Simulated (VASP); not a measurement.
Wanted: the native input for a VASP 6.6.1 run.

| Quantity | Value |
| --- | --- |
| Task | single point |
| Functional | PBE |
| Potentials or basis | VASP PAW PBE potentials, release 64 (Cr_pv) |
| Cutoff | 520 eV |
| k mesh | 12 × 12 × 12 |
| Occupations | fermi-dirac, width 0.05 eV |
| Spin | no spin polarisation |
| Dipole correction | no |
| Further INCAR settings | ALGO = Normal; EDIFF = 1e-07; NBANDS = 12 |

The structure of Cr lies in POSCAR:

```
Cr
1.0
   -0.0174283700      1.8156326700      1.8106573700
    1.8310089900     -0.0170405700      1.8102695700
    1.8558983200      1.8401342100     -0.0419299100
Cr
1
Direct
    0.0000000000      0.0000000000      0.0000000000
```

The input as run:

INCAR

```
ALGO = Normal
EDIFF = 1E-7
ENCUT = 520
GGA = PE
ISIF = 2
ISMEAR = -1
LASPH = True
LCHARG = False
LREAL = False
LWAVE = False
NBANDS = 12
NELM = 80
PREC = Accurate
SIGMA = 0.05
```

KPOINTS

```
k-points
0
Gamma
  12 12 12
```

Potentials or basis: VASP PAW PBE potentials, release 64 (Cr_pv).

Command:

```sh
$ cat potpaw_PBE.64/Cr_pv/POTCAR > POTCAR
$ mpirun -np 1 vasp_std > vasp.out
```

Results of the run:

| Item | Value |
| --- | --- |
| Pressure | -10.5 GPa |
| Band gap on the k mesh | zero (bands 6 and 7 overlap by 2.63 eV) |

Caveat: the cell stands under tension; the run has no spin polarisation.

Run time: 2.7 min on 1 thread of Intel Xeon 8259CL, on a shared host, peak memory 0.23 GiB.
